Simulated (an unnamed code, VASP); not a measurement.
CsCl: VASP beside the unnamed code

```
Cs Cl
1.0
     4.08487    0.00000    0.00000
     0.00000    4.08487    0.00000
     0.00000    0.00000    4.08487
Cs Cl
1 1
Direct
  0.00000 0.00000 0.00000
  0.50000 0.50000 0.50000
```

Alike in both runs: task single point; functional HSE06; k mesh 4 × 4 × 4; occupations fermi-dirac, width 0.05 eV; no spin polarisation.

```csv
,VASP,unnamed code
version,VASP 6.6.1,unnamed-code development build
potentials or method,"VASP PAW PBE potentials, release 64 (Cs_sv, Cl), cutoff 400 eV","plane waves, all-electron PAW datasets generated for the crystal"
```

```csv
,VASP,unnamed code,unnamed code less VASP
gap on the k mesh at the Fermi level (eV),6.65,6.65,+0.009
```

The unnamed code ran all-electron here, and VASP with PAW potentials.

Neither program's run includes spin-orbit coupling.

The command was `mpirun -np 1 vasp_std > vasp.out`.
